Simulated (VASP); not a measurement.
A run of VASP 6.6.1 is set up as follows.

The input INCAR:

```
PREC = Accurate
ENCUT = 520
EDIFF = 1E-8
ISMEAR = -1
SIGMA = 0.05
LREAL = False
LASPH = True
NELM = 100
ALGO = Normal
ISIF = 2
LWAVE = False
LCHARG = False
GGA = PE
LEFG = True
NBANDS = 14
```

The input KPOINTS:

```
regular mesh
0
Gamma
  16 16 16
```

File POSCAR:

```
Rh
1.0
   -0.0287293226      1.9152881739      1.9152881739
    1.9152881739     -0.0287293226      1.9152881739
    1.8865588513      1.8865588513      0.0000000000
Rh
1
Direct
    0.0000000000      0.0000000000      0.0000000000
```

Potentials or basis: VASP PAW PBE potentials, release 64 (Rh_pv).

The run is started by

```sh
$ cat potpaw_PBE.64/Rh_pv/POTCAR > POTCAR
$ mpirun -np 1 vasp_std > vasp.out
```

Task: Estimate the pressure.

Result: 0.3 GPa.

Task: What does it give for the band gap on the k mesh?

Result: Zero (an odd number of electrons rules out a gap without spin polarisation).

Stress tensor (GPa, compression positive):
```
0.47 5.57 0.00
5.57 0.47 0.00
0.00 0.00 0.05
```

Caveat: the cell differs from its parent crystal (xy shear strain of -3 %); without QUAD_EFG the Cq values of the log hold for a quadrupole moment of 1 mb, not for the nuclei.

The VASP run behind this took 2.2 min of wall time on one MPI rank of Intel Xeon 8259CL. The host was shared with other jobs, which can slow a run.
